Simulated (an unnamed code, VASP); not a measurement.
## GaAs in VASP and in the unnamed code

File INCAR:

```
SYSTEM = GaAs
PREC = Accurate ; ENCUT = 450
EDIFF = 1E-7 ; ISMEAR = 0
SIGMA = 0.01 ; LREAL = .FALSE.
LASPH = .TRUE. ; NELM = 120
ALGO = Normal ; ISIF = 2
LWAVE = .FALSE. ; LCHARG = .FALSE.
IBRION = 2 ; NSW = 60
EDIFFG = -0.002 ; GGA_COMPAT = .FALSE.
NELMIN = 4
```

File KPOINTS:

```
regular mesh
0
G
  10 10 10
  0 0 0
```

File POSCAR:

```
GaAs
1.0
   -0.0147550149      2.7880180233      2.8136560948
    2.7880180233     -0.0147550149      2.8136560948
    2.7732630084      2.7732630084      0.0000000000
Ga As
1 1
Direct
   -0.0007913501     -0.0007913501      0.0007913501
    0.2507913501      0.2507913501      0.2492086499
```

Input for the unnamed code:

```yaml
crystal:
  lattice:
    - [-0.0147550149, 2.7880180233, 2.8136560948]
    - [2.7880180233, -0.0147550149, 2.8136560948]
    - [2.7732630084, 2.7732630084, 0.0]
  atoms:
    - { symbol: Ga, position: [-0.0007913501, -0.0007913501, 0.0007913501] }
    - { symbol: As, position: [0.2507913501, 0.2507913501, 0.2492086499] }
basis:
  ecutwfc: 420
kpoints:
  mp_grid: { grid: [10, 10, 10] }
hamiltonian:
  xc: lda
  pseudopotentials: { kind: paw, paw: { folder: soft_1 } }
scf:
  occupations: { method: gaussian, width: 0.01 }
output:
  forces: true
  stress: true
  eigenvalues: true
  write_density: true
  write_potential: true
  elf: true
  volumetric_format: npy
relax:
  adjacent_minimum: "off"
  f_tol: 0.002
  max_steps: 40
```

Change from the starting cell: strained cell.

Alike in both runs: task relaxation of the atoms; functional LDA; k mesh 10 × 10 × 10; occupations gaussian, width 0.01 eV; no spin polarisation.

```csv
,VASP,unnamed code
version,VASP 6.6.1,unnamed code
potentials or method,"VASP PAW LDA potentials, release 64 (Ga_d, As), cutoff 450 eV","scalar-relativistic, plane waves, PAW"
valence electrons in the cell,18,28
```

The unnamed code gave:

| Item | Value |
| --- | --- |
| gap on the k mesh at the Fermi level, each at its own relaxed structure (eV) | 0.47 |

Estimate VASP's values.

gap on the k mesh at the Fermi level, each at its own relaxed structure (eV): 0.51.

The unnamed code warns that its potentials were made for another functional, while VASP's fit it. LDA's correlation is that of Perdew and Zunger in VASP and of Perdew and Wang (1992) in the unnamed code. VASP's potentials hold 18 valence electrons a cell and the unnamed code's 28, so a difference there can come from the potentials and not from the codes. The unnamed code's warnings: stress scf threshold loose.

Cost of the runs:

|  | VASP | unnamed code |
| --- | --- | --- |
| wall time | not given | 6.4 s |
| run on | 1 core | 3 threads |
| processor | Intel Xeon 8259CL | Intel Xeon at 2.3 GHz |
| launch command | `mpirun -np 1 vasp_std > vasp.out` | `dft run input.yaml --threads 3 --pin off --max-ram 6144MiB --backend cpu --events-out ev --progress --plain --runs-dir out` |

Each run was timed once on a shared host, so it is rough. The unnamed code's time covers its whole relaxation, of 2 steps. The unnamed code was a development build. These times show the scale of the cost.
